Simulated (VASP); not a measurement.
**Re: electric field gradients with PBE**

The system is Re.

```
Re
1.0
     2.77447    0.00000    0.00000
    -1.38724    2.40276    0.00000
     0.00000    0.00000    4.48525
Re
2
Direct
  0.33333 0.66667 0.25000
  0.66667 0.33333 0.75000
```

```yaml
Program: VASP 6.6.1
Task: electric field gradients
Functional: PBE
Potentials_or_basis: VASP PAW PBE potentials, release 64 (Re)
Cutoff: 520 eV
k_mesh: 18 × 18 × 10
Occupations: gaussian, width 0.05 eV
Spin: no spin polarisation
Dipole_correction: no
Further_INCAR_settings: ALGO = Normal; EDIFF = 1e-08; NBANDS = 14
```

```yaml
Pressure: -0.5 GPa
Band_gap_on_the_k_mesh: zero (bands 7 and 8 overlap by 3.08 eV)
Largest_electric_field_gradient_by_atom: Re -67.8 V/Å²
```

Stress tensor (GPa, compression positive):
```
-0.51  0.00  0.00
 0.00 -0.51  0.00
 0.00  0.00 -0.62
```

Levels at points of the mesh, in eV from the Fermi level:
| k point | band 3 | band 4 | band 5 | band 6 | band 7 | band 8 | band 9 | band 10 | band 11 | band 12 |
| --- | --- | --- | --- | --- | --- | --- | --- | --- | --- | --- |
| (0.00, 0.00, 0.00) | -1.53 | -1.52 | -1.52 | -0.70 | -0.70 | 0.21 | 0.21 | 0.59 | 3.31 | 3.31 |
| (0.50, 0.00, 0.00) | -5.11 | -1.86 | -1.71 | -1.34 | -0.58 | 3.90 | 4.27 | 4.41 | 5.94 | 6.94 |
| (0.00, 0.00, 0.50) | -2.32 | -2.32 | -1.64 | -1.64 | -1.64 | -1.64 | 2.50 | 2.50 | 2.50 | 2.50 |
| (0.50, 0.00, 0.50) | -3.98 | -3.98 | 0.41 | 0.41 | 0.91 | 0.91 | 4.20 | 4.20 | 4.69 | 4.69 |

Electric field gradients, principal values (V/Å²):
```csv
atom,least,middle,greatest (by size)
1 Re,33.890,33.890,-67.780
2 Re,33.890,33.890,-67.780
```

It took 2.8 min on 1 thread of AMD EPYC 7R43 64-Core Processor (Zen 3), on a shared host, peak memory 0.18 GiB.

Caveat: without QUAD_EFG the Cq values of the log hold for a quadrupole moment of 1 mb, not for the nuclei; spin-orbit coupling is left out, which moves the levels of the heavy elements.
